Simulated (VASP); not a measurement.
# Ta in VASP: further runs, part 3 of 3

VASP 6.6.1. Earlier steps stand in the parts before.

**6. Electric field gradients, PBE (x and y stretched by -4 %, z held)**

The input, INCAR:

```
SYSTEM = Ta
PREC = Accurate ; ENCUT = 520
EDIFF = 1E-8 ; ISMEAR = -1
SIGMA = 0.08 ; LREAL = .False.
LASPH = .True. ; NELM = 80
ALGO = Normal ; ISIF = 2
LWAVE = .False. ; LCHARG = .False.
GGA = PE ; LEFG = .True.
NBANDS = 12
```

The input, KPOINTS:

```
regular mesh
0
Gamma
  16 16 16
  0 0 0
```

The input, POSCAR:

```
Ta
1.0
   -1.5940299986      1.5940299986      1.6604479152
    1.5940299986     -1.5940299986      1.6604479152
    1.5940299986      1.5940299986     -1.6604479152
Ta
1
Direct
    0.0000000000      0.0000000000      0.0000000000
```

Potentials or basis: VASP PAW PBE potentials, release 64 (Ta_pv).

Command:

```bash
$ cat potpaw_PBE.64/Ta_pv/POTCAR > POTCAR
$ mpirun -np 1 vasp_std > vasp.out
```

OUTCAR:

```text
SYSTEM = Ta
   PREC = Accurate
   ENCUT = 520
   EDIFF = 1E-8
   ISMEAR = -1
   LREAL = .False.
   LASPH = .True.
   NELM = 80
   ISIF = 2
   GGA = PE

 ion  position               nearest neighbor table
   1  0.000  0.000  0.000-

  LATTYP: Found a body centered tetragonal cell.
 ALAT       =     3.1880599972
 C/A-ratio  =     1.0416666667

  Lattice vectors:

 A1 = (  -1.5940299986,   1.5940299986,   1.6604479152)
 A2 = (   1.5940299986,  -1.5940299986,   1.6604479152)
 A3 = (   1.5940299986,   1.5940299986,  -1.6604479152)

Analysis of symmetry for initial positions (statically):
=====================================================================
 Subroutine PRICEL returns:
 Original cell was already a primitive cell.

 Routine SETGRP: Setting up the symmetry group for a
 body centered tetragonal supercell.

 Subroutine GETGRP returns: Found 16 space group operations
 (whereof 16 operations were pure point group operations)
 out of a pool of 16 trial point group operations.

The static configuration has the point symmetry D_4h.

Analysis of symmetry for dynamics (positions and initial velocities):
=====================================================================
 Subroutine PRICEL returns:
 Original cell was already a primitive cell.

 Routine SETGRP: Setting up the symmetry group for a
 body centered tetragonal supercell.

 Subroutine GETGRP returns: Found 16 space group operations
 (whereof 16 operations were pure point group operations)
 out of a pool of 16 trial point group operations.

The dynamic configuration has the point symmetry D_4h.

 Subroutine INISYM returns: Found 16 space group operations
 (whereof 16 operations are pure point group operations),
[... 162 lines left out ...]
     12      21.6227      0.00000
[... 331 lines left out ...]
 k-point    24 :      -0.0625    0.0625    0.0000
  band No.  band energies     occupation
      1     -26.8381      2.00000
      2     -26.8028      2.00000
      3     -26.7791      2.00000
      4      -1.9385      2.00000
      5       6.4563      0.01047
      6       6.7849      0.00017
      7       7.0828      0.00000
      8       9.8876      0.00000
      9      10.4153      0.00000
     10      20.9512      0.00000
     11      21.2069      0.00000
     12      21.7967      0.00000

 [... further k-points ...]

------------------------ aborting loop because EDIFF is reached ----------------------------------------

  FORCE on cell =-STRESS in cart. coord.  units (eV):
  Direction    XX          YY          ZZ          XY          YZ          ZX
  --------------------------------------------------------------------------------------
  -------------------------------------------------------------------------------------
  Total        2.1446468      2.1446468      1.6317065      0.0000000      0.0000000      0.0000000
  in kB      203.6048571    203.6048571    154.9081957      0.0000000      0.0000000      0.0000000
  external PRESSURE =     187.3726366 kB  Pullay stress =       0.0000000 kB

 VOLUME and BASIS-vectors are now :
 -----------------------------------------------------------------------------
  energy-cutoff  :      520.00
  volume of cell :       16.88
      direct lattice vectors                 reciprocal lattice vectors
    -1.594029999  1.594029999  1.660447915     0.000000000  0.313670383  0.301123568
     1.594029999 -1.594029999  1.660447915     0.313670383  0.000000000  0.301123568
     1.594029999  1.594029999 -1.660447915     0.313670383  0.313670383  0.000000000

 POSITION                                       TOTAL-FORCE (eV/Angst)
 -----------------------------------------------------------------------------------
      0.00000      0.00000      0.00000         0.000000     -0.000000      0.000000
 -----------------------------------------------------------------------------------
    total drift:                                0.000000      0.000000     -0.000000

  FREE ENERGIE OF THE ION-ELECTRON SYSTEM (eV)
  ---------------------------------------------------
  free  energy   TOTEN  =       -11.7391618800 eV

  energy  without entropy=      -11.7114559567  energy(sigma->0) =      -11.72530892

 Electric field gradients (V/A^2)
---------------------------------------------------------------------
 ion       V_xx      V_yy      V_zz      V_xy      V_xz      V_yz
---------------------------------------------------------------------
   1      -9.897    -9.897    19.794    -0.000    -0.000    -0.000
---------------------------------------------------------------------

 Electric field gradients after diagonalization (V/A^2)
 (convention: |V_zz| > |V_xx| > |V_yy|)
----------------------------------------------------------------------
 ion       V_xx      V_yy      V_zz     asymmetry (V_yy - V_xx)/ V_zz
----------------------------------------------------------------------
   1      -9.897    -9.896    19.794       0.000
----------------------------------------------------------------------

           NMR quadrupolar parameters

 Cq : quadrupolar parameter    Cq=e*Q*V_zz/h
 eta: asymmetry parameters     (V_yy - V_xx)/ V_zz
 Q  : nuclear electric quadrupole moment in mb (millibarn)
----------------------------------------------------------------------
 ion       Cq(MHz)       eta       Q (mb)
----------------------------------------------------------------------
   1       0.048       0.000       1.000
----------------------------------------------------------------------
```

Run time: 74 s. Hardware: 1 thread of Intel Xeon 8259CL, shared host; peak memory 0.2 GiB.

What came out:

```yaml
Free_energy: -11.7392 eV
Pressure: 18.7 GPa
Band_gap_on_the_k_mesh: zero (an odd number of electrons rules out a gap without spin polarisation)
Largest_electric_field_gradient_by_atom: Ta +19.8 V/Å²
```

Stress tensor (GPa, compression positive):
```
20.36  0.00  0.00
 0.00 20.36  0.00
 0.00  0.00 15.49
```

Levels at points of the mesh, in eV from the Fermi level:
```tsv
k point	band 3	band 4	band 5	band 6	band 7	band 8
(0.00, 0.00, 0.00)	-32.81	-8.17	0.56	0.56	1.10	3.83
(0.50, 0.00, 0.00)	-32.82	-4.69	-1.55	1.80	3.79	5.27
(0.50, 0.50, 0.00)	-32.86	-4.68	-2.12	2.12	4.66	5.53
(0.50, 0.50, 0.50)	-33.77	-4.28	-4.15	7.26	7.44	7.44
```

Electric field gradients, principal values (V/Å²):
| atom | least | middle | greatest (by size) |
| --- | --- | --- | --- |
| 1 Ta | -9.896 | -9.897 | 19.794 |

Caveat: the cell differs from its parent crystal (x and y stretched by -4 %, z held); the cell stands under pressure; without QUAD_EFG the Cq values of the log hold for a quadrupole moment of 1 mb, not for the nuclei; spin-orbit coupling is left out, which moves the levels of the heavy elements.

**7. Summary**

| level | spin | cell | smearing | gap on the mesh (eV) | pressure (GPa) |
| --- | --- | --- | --- | --- | --- |
| PBEsol | off | a = 2.876 Å, angles 109.5°, 1 atom | fermi-dirac 0.08 eV | none | -6.6 |
| PBE | non-collinear, zero start, SOC | a = 2.876 Å, angles 109.5°, 1 atom | fermi-dirac 0.08 eV | - | -0.1 |
| PBE | off | a = 2.876 Å, angles 109.5°, 1 atom | fermi-dirac 0.08 eV | none | 0.1 |
| PBE | off | a = 2.876 Å, angles 109.5°, 1 atom | gaussian 0.1 eV | none | 0.1 |
| PBE | off | a = 2.800 Å, angles 110.6, 110.6, 107.3°, 1 atom | fermi-dirac 0.08 eV | none | 18.7 |

Alike in all rows: task electric field gradients; potentials or basis VASP PAW PBE potentials, release 64 (Ta_pv); k mesh 16 × 16 × 16; cutoff (eV) 520.

The pressure there spans -6.6 GPa (PBEsol) to 0.1 GPa (PBE); a positive pressure means that this level wants a larger cell, a negative one a smaller.

Caveats: spin-orbit coupling is left out, which moves the levels of the heavy elements (at least some runs); the cell stands under tension (at least some runs); the PAW data sets were made with another functional, which shifts forces and pressure a little (at least some runs); the cell stands under pressure (at least some runs).

Total energies depend on the potentials used, so only differences within one code and one set of settings carry meaning.
